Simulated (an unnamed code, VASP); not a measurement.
## One calculation of Na2BrF, two programs

The input INCAR:

```
ALGO = Normal ; EDIFF = 1E-6
ENCUT = 520 ; GGA = PE
ISIF = 2 ; ISMEAR = 0
LASPH = True ; LCHARG = False
LREAL = False ; LWAVE = False
NBANDS = 22 ; NELM = 100
PREC = Accurate ; SIGMA = 0.01
```

Contents of KPOINTS:

```
k-points
0
Gamma
  6 6 6
```

Contents of POSCAR:

```
Na2BrF
1.0
    1.9265666423      1.1123037695      6.3461402354
   -1.9265666423      1.1123037695      6.3461402354
    0.0000000000     -2.2246075391      6.3461402354
F Br Na
1 1 2
Direct
    1.0000000000      0.0000000000      0.0000000000
    0.5000000000      0.5000000000      0.5000000000
    0.2662509617      0.2662509617      0.2662509617
    0.7337490383      0.7337490383      0.7337490383
```

Input for the unnamed code:

```yaml
crystal:
  lattice:
    - [1.9265666423, 1.1123037695, 6.3461402354]
    - [-1.9265666423, 1.1123037695, 6.3461402354]
    - [0.0, -2.2246075391, 6.3461402354]
  atoms:
    - { symbol: F, position: [1.0, 0.0, 0.0] }
    - { symbol: Br, position: [0.5, 0.5, 0.5] }
    - { symbol: Na, position: [0.2662509617, 0.2662509617, 0.2662509617] }
    - { symbol: Na, position: [0.7337490383, 0.7337490383, 0.7337490383] }
kpoints:
  mp_grid: { grid: [6, 6, 6] }
hamiltonian:
  xc: pbe
  pseudopotentials: { paw: { folder: soft_1 } }
scf:
  occupations: { method: fixed }
  n_extra_bands: 5
output:
  forces: true
  stress: true
  eigenvalues: true
```

Alike in both runs: task single point; functional PBE; k mesh 6 × 6 × 6; no spin polarisation.

|  | VASP | unnamed code |
| --- | --- | --- |
| version | VASP 6.6.1 | unnamed code |
| potentials or method | VASP PAW PBE potentials, release 64 (F, Br, Na_pv) | plane waves, PAW |
| plane-wave cutoff (eV) | 520 | 420 |
| occupations | gaussian, width 0.01 eV | fixed |
| valence electrons in the cell | 28 | 32 |

```csv
,VASP,unnamed code,unnamed code less VASP
gap on the k mesh at the Fermi level (eV),3.04,3.05,+0.003
pressure (GPa),-0.8,-0.8,+0.06
rms of the force components (eV/Å),0.015,0.014,-0.0005
```

Atom by atom the forces differ by 0.000 eV/Å (rms over components). VASP's potentials hold 28 valence electrons a cell and the unnamed code's 32, so a difference there can come from the potentials and not from the codes.

Run times:

- unnamed code: 0.71 s of wall time on 2 threads of an AMD EPYC 9R45 (Zen 5), started by `dft run input.yaml --threads 2 --pin off --max-ram 2764MiB --backend cpu --events-out ev --progress --plain --runs-dir out`.

Each run was timed once on a host shared with other jobs, which can slow it. A time includes anything else that the run computed. The unnamed code was a development build. These times show the scale of the cost.
